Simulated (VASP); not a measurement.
A run of VASP 6.6.1 is set up as follows.

The input POSCAR:

```
Mg2SO
1.0
    1.6699627494      0.9641534429      5.4974881941
   -1.6699627494      0.9641534429      5.4974881941
    0.0000000000     -1.9283068857      5.4974881941
O S Mg
1 1 2
Direct
    1.0000000000      0.0000000000      0.0000000000
    0.5000000000      0.5000000000      0.5000000000
    0.2616612352      0.2616612352      0.2616612352
    0.7383387648      0.7383387648      0.7383387648
```

The input INCAR.step1:

```
SYSTEM = Mg2SO
  ALGO = Normal
  EDIFF = 1E-8
  ENCUT = 500
  GGA = PE
  ISMEAR = 0
  LASPH = .TRUE.
  LCHARG = .FALSE.
  LREAL = .FALSE.
  LWAVE = .TRUE.
  NELM = 80
  PREC = Accurate
  SIGMA = 0.01
```

The input INCAR.step2:

```
SYSTEM = Mg2SO
  ALGO = Exact
  EDIFF = 1E-8
  ENCUT = 500
  GGA = PE
  ISMEAR = 0
  ISTART = 1
  LASPH = .TRUE.
  LCHARG = .FALSE.
  LOPTICS = .TRUE.
  LREAL = .FALSE.
  LWAVE = .TRUE.
  NBANDS = 38
  NELM = 1
  PREC = Accurate
  SIGMA = 0.01
```

File INCAR.step3:

```
SYSTEM = Mg2SO
  ALGO = EVGW0
  EDIFF = 1E-8
  ENCUT = 500
  ENCUTGW = 100.0
  GGA = PE
  ISMEAR = 0
  ISTART = 1
  LASPH = .TRUE.
  LCHARG = .FALSE.
  LREAL = .FALSE.
  LWAVE = .FALSE.
  NBANDS = 38
  NBANDSGW = 16
  NELMGW = 1
  NOMEGA = 48
  PREC = Accurate
  PRECFOCK = Fast
  SIGMA = 0.01
```

File KPOINTS:

```
k-points
0
G
  4 4 4
  0 0 0
```

Potentials or basis: VASP PAW PBE potentials, release 64 (O_GW, S_GW, Mg_GW).

The run is started by

```sh
$ cat potpaw_PBE.64/O_GW/POTCAR potpaw_PBE.64/S_GW/POTCAR potpaw_PBE.64/Mg_GW/POTCAR > POTCAR
$ cp INCAR.step1 INCAR
$ mpirun -np 1 vasp_std > vasp.out
$ cp INCAR.step2 INCAR
$ mpirun -np 1 vasp_std > vasp.out
$ cp INCAR.step3 INCAR
$ mpirun -np 1 vasp_std > vasp.out
```

What does it give for the quasiparticle gap?

2.42 eV.

Predict the least direct quasiparticle gap.

2.42 eV.

Predict the band gap on the k mesh, mean-field level.

0.95 eV, direct.

Caveat: the k points lie up to 0.55 Å⁻¹ apart; bands, screening cutoff and mesh are small and nothing is extrapolated, so the quasiparticle values aren't converged.

The VASP run behind this (4 atoms in its input) took 3.1 min on one MPI rank of Intel Xeon 6975P-C (Granite Rapids). The host was shared with other jobs.
